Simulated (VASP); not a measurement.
Wanted: the native input for a VASP 6.6.1 run.

```
Task                   : single point
Functional             : PBE
Dispersion             : D3(BJ)
Potentials or basis    : VASP PAW PBE potentials, release 64 (H, Si, F)
Cutoff                 : 520 eV
k mesh                 : 1 × 1 × 1
Occupations            : fermi-dirac, width 0.02 eV
Spin                   : no spin polarisation
Dipole correction      : no
Further INCAR settings : ALGO = Normal; EDIFF = 1e-06; NBANDS = 88
```

The structure of SiH2F4 lies in POSCAR:

```
SiH2F4
1.0
    8.1230960000      0.0000000000      0.0000000000
    0.0000000000      8.1230960000      0.0000000000
    0.0000000000      0.0000000000      8.1230960000
H Si F
8 4 16
Direct
    0.0315766304      0.3992073958      0.7447037435
    0.0762517149      0.3284461983      0.7757140873
    0.6359397944      0.3947878986      0.4122689182
    0.5755564135      0.4679127269      0.4094867277
    1.0241169131      0.6033290755      0.0655538233
    0.9624286110      0.5431549744      0.1101427338
    0.2052419422      0.8433483982      0.1005651047
    0.1877609227      0.8015293676      0.1765829186
    0.5900705839      0.4051287834      0.9344959114
    0.5871283560      0.8654951265      0.6290335606
    0.2028167585      0.3178344808      0.3305266859
    0.0992724941      0.8184441006      0.5774768635
    0.7093108342      0.4312887599      0.7837405836
    0.4119611537      0.3761004425      0.8714903776
    0.6212532758      0.2493630507      1.0446140240
    0.6121680699      0.5635659113      1.0422257720
    0.7304727163      0.9856340489      0.6940334080
    0.6612380304      0.7178913065      0.5351654098
    0.4801863723      0.7947462396      0.7818570653
    0.4742526741      0.9660232995      0.5130309921
    0.2775665830      0.1430858382      0.2747474608
    0.2123451453      0.3560834440      0.5255631597
    0.2978051718      0.4530907920      0.2261083705
    0.0186997667      0.3233126877      0.2697493665
    0.1789465494      0.9656293610      0.6766754942
   -0.0033238558      0.7069841351      0.6968648407
    0.0001723481      0.8949174059      0.4259952117
    0.2503109652      0.7152445324      0.5044997622
```

These files were run (other wordings do the same):

INCAR

```
PREC = Accurate
ENCUT = 520
EDIFF = 1E-6
ISMEAR = -1
SIGMA = 0.02
LREAL = False
LASPH = True
NELM = 120
ALGO = Normal
ISIF = 2
LWAVE = False
LCHARG = False
GGA = PE
IVDW = 12
NBANDS = 88
GGA_COMPAT = False
```

KPOINTS

```
Automatic mesh
0
Gamma
  1 1 1
```

Potentials or basis: VASP PAW PBE potentials, release 64 (H, Si, F).

Launch:

```console
$ cat potpaw_PBE.64/H/POTCAR potpaw_PBE.64/Si/POTCAR potpaw_PBE.64/F/POTCAR > POTCAR
$ mpirun -np 1 vasp_gam > vasp.out
```

It gave:

* Pressure: 0.3 GPa
* Largest force: 2.338 eV/Å
* Dispersion energy per atom: -0.037 eV

Caveat: the k points lie up to 0.77 Å⁻¹ apart.

Run time: 50 s on 1 thread of Intel Xeon 8481C, with other jobs on the host, peak memory 0.47 GiB.
